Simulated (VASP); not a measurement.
Here is a VASP 6.6.1 calculation.

File INCAR:

```
SYSTEM = AlP
PREC = Accurate
ENCUT = 500
EDIFF = 1E-6
ISMEAR = 0
SIGMA = 0.01
LREAL = .FALSE.
LASPH = .TRUE.
NELM = 120
ALGO = Normal
ISIF = 2
LWAVE = .FALSE.
LCHARG = .FALSE.
GGA = PE
IVDW = 12
NBANDS = 11
GGA_COMPAT = .FALSE.
```

File KPOINTS:

```
regular mesh
0
G
  6 6 6
  0 0 0
```

The input POSCAR:

```
AlP
1.0
    0.0000000000      2.7255000000      2.7255000000
    2.7255000000      0.0000000000      2.7255000000
    2.7255000000      2.7255000000      0.0000000000
Al P
1 1
Direct
    0.0000000000      0.0000000000      0.0000000000
    0.2454136856      0.2545863144      0.2545863144
```

Potentials or basis: VASP PAW PBE potentials, release 64 (Al, P).

Launch:

```bash
$ cat potpaw_PBE.64/Al/POTCAR potpaw_PBE.64/P/POTCAR > POTCAR
$ mpirun -np 1 vasp_std > vasp.out
```

Question: Predict the band gap on the k mesh.

Answer: 1.50 eV, indirect (least direct gap 3.28 eV).

Question: Estimate the dispersion energy per atom.

Answer: -0.310 eV.

Stress tensor (GPa, compression positive):
```
 0.00  0.00  0.00
 0.00  0.04 -0.88
 0.00 -0.88  0.04
```

Caveat: three body term missing. A k mesh can miss the band edges.

Time and hardware: the PBE+D3(BJ) single point behind this (2 atoms in its input) took 12 s on one MPI rank of Intel Xeon Platinum 8488C (Sapphire Rapids). The host was shared, so the time is rough.
